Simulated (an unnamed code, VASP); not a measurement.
**CdSe in VASP and in the unnamed code**

The input POSCAR:

```
CdSe
1.0
    0.0000000000      3.0677809659      3.0677809659
    3.0677809659      0.0000000000      3.0677809659
    3.0677809659      3.0677809659      0.0000000000
Cd Se
1 1
Direct
    0.0000000000      0.0000000000      0.0000000000
    0.2500000000      0.2500000000      0.2500000000
```

File INCAR.step1:

```
PREC = Accurate
ENCUT = 520
ISMEAR = -1
SIGMA = 0.5
LREAL = False
LASPH = True
NELM = 100
NBANDS = 16
GGA = PE
ALGO = Normal
EDIFF = 1E-4
LWAVE = True
LCHARG = False
```

The input INCAR.step2:

```
PREC = Accurate
ENCUT = 520
EDIFF = 1E-7
ISMEAR = -1
SIGMA = 0.5
LREAL = False
LASPH = True
NELM = 100
ALGO = Normal
ISIF = 2
LWAVE = False
LCHARG = False
METAGGA = R2SCAN
LMIXTAU = True
NBANDS = 16
ISTART = 1
```

Contents of KPOINTS:

```
Automatic mesh
0
Gamma
  6 6 6
```

Input for the unnamed code:

```yaml
crystal:
  lattice:
    - [0.0, 3.0677809659, 3.0677809659]
    - [3.0677809659, 0.0, 3.0677809659]
    - [3.0677809659, 3.0677809659, 0.0]
  atoms:
    - { symbol: Cd, position: [0.0, 0.0, 0.0] }
    - { symbol: Se, position: [0.25, 0.25, 0.25] }
kpoints:
  mp_grid: { grid: [6, 6, 6] }
hamiltonian:
  xc: r2scan
scf:
  occupations: { method: fermi_dirac, width: 0.5 }
  n_extra_bands: 4
output:
  forces: true
  stress: true
  eigenvalues: true
```

Alike in both runs: task single point; functional r2SCAN; k mesh 6 × 6 × 6; occupations fermi-dirac, width 0.5 eV; no spin polarisation.

|  | VASP | unnamed code |
| --- | --- | --- |
| version | VASP 6.6.1 | unnamed code |
| potentials or method | VASP PAW PBE potentials, release 64 (Cd, Se) | plane waves |
| plane-wave cutoff (eV) | 520 | 500 |
| valence electrons in the cell | 18 | 36 |

VASP gave:

```
pressure (GPa) : 0.6
```

Problem. What did the unnamed code give for the same quantities?

Solution. Pressure (GPa): 0.3.

VASP's potentials were made for PBE, not for r2SCAN. VASP's potentials hold 18 valence electrons a cell and the unnamed code's 36, so a difference there can come from the potentials and not from the codes.

Time and hardware:

|  | VASP | unnamed code |
| --- | --- | --- |
| wall time | not given | 12 s |
| run on | 1 core | 4 threads |
| processor | Intel Xeon Platinum 8488C (Sapphire Rapids) | not recorded |
| launch command | `mpirun -np 1 vasp_std > vasp.out` | `dft run input.yaml --threads 4 --pin off --max-ram 3686MiB --backend cpu --events-out ev --progress --plain --runs-dir out` |

Each time is that of a single run on a shared host, so it is rough. A run may also have computed things that aren't shown. The unnamed code was a development build. These times show the scale of the cost.
